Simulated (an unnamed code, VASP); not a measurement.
**Sb: VASP beside the unnamed code**

INCAR

```
PREC     = Accurate       # precision mode
ENCUT    = 520            # plane-wave cutoff, eV
EDIFF    = 1E-7           # SCF threshold, eV
ISMEAR   = 0              # smearing method
SIGMA    = 0.3            # smearing width, eV
LREAL    = False          # projectors in reciprocal space
LASPH    = True           # aspherical terms in the spheres
NELM     = 80             # most SCF steps
ALGO     = Normal         # electronic algorithm
ISIF     = 2              # what is computed and relaxed
LWAVE    = False          # write WAVECAR
LCHARG   = True           # write CHGCAR
LELF     = True           # ELF
LVHAR    = True         
NBANDS   = 12             # bands
```

File KPOINTS:

```
regular mesh
0
Gamma
  9 9 9
```

POSCAR

```
Sb
1.0
    2.1456002536      1.2387628840      3.6587425366
   -2.1456002536      1.2387628840      3.6587425366
    0.0000000000     -2.4775257680      3.6587425366
Sb
2
Direct
    0.2359371474      0.2359371474      0.2359371474
    0.7640628526      0.7640628526      0.7640628526
```

Input for the unnamed code:

```yaml
crystal:
  lattice:
    - [2.1456002536, 1.238762884, 3.6587425366]
    - [-2.1456002536, 1.238762884, 3.6587425366]
    - [0.0, -2.477525768, 3.6587425366]
  atoms:
    - { symbol: Sb, position: [0.2359371474, 0.2359371474, 0.2359371474] }
    - { symbol: Sb, position: [0.7640628526, 0.7640628526, 0.7640628526] }
hamiltonian:
  xc: lda
  pseudopotentials:
    kind: paw
    paw:
      Sb: "pseudopotentials/Sb.paw"
basis:
  ecutwfc: 420
  fft_grid_basis: typed
kpoints:
  mp_grid: { grid: [9, 9, 9], shift: [0, 0, 0] }
magnetization:
  spin_polarized: false
scf:
  occupations: { method: gaussian, width: 0.3 }
  lower_state_search: "off"
output:
  stress: true
  write_density: true
  write_potential: true
  elf: true
  volumetric_format: npy
```

Alike in both runs: task single point; functional LDA; k mesh 9 × 9 × 9; occupations gaussian, width 0.3 eV; no spin polarisation.

|  | VASP | unnamed code |
| --- | --- | --- |
| version | VASP 6.6.1 | unnamed code |
| potentials or method | VASP PAW LDA potentials, release 64 (Sb), cutoff 520 eV | plane waves (420 eV) with PAW, scalar-relativistic |
| valence electrons in the cell | 10 | 30 |

|  | VASP | unnamed code | unnamed code less VASP |
| --- | --- | --- | --- |
| pressure (GPa) | 0.3 | 0.0 | -0.29 |
| traceless stress, the component that is largest in VASP (GPa) | -0.05 | 0.00 | +0.057 |

LDA's correlation is that of Perdew and Zunger in VASP and of Perdew and Wang (1992) in the unnamed code. VASP's potentials hold 10 valence electrons a cell and the unnamed code's 30, so a difference there can come from the potentials and not from the codes.

Neither program's run includes spin-orbit coupling.

Cost of the runs:

|  | VASP | unnamed code |
| --- | --- | --- |
| wall time | not given | 5.5 s |
| run on | 1 core | 2 threads |
| processor | Intel Xeon 6975P-C (Granite Rapids) | Intel Xeon Platinum 8259CL (Skylake/Cascade Lake) |
| launch command | `mpirun -np 1 vasp_std > vasp.out` | `dft run input.yaml --threads 2 --pin off --max-ram 5120MiB --backend cpu --events-out ev --progress --plain --runs-dir out` |

Each time is that of a single run on a host shared with other jobs, which can slow it. A run may also have computed things that aren't shown. The unnamed code was a development build. These times show the scale of the cost.
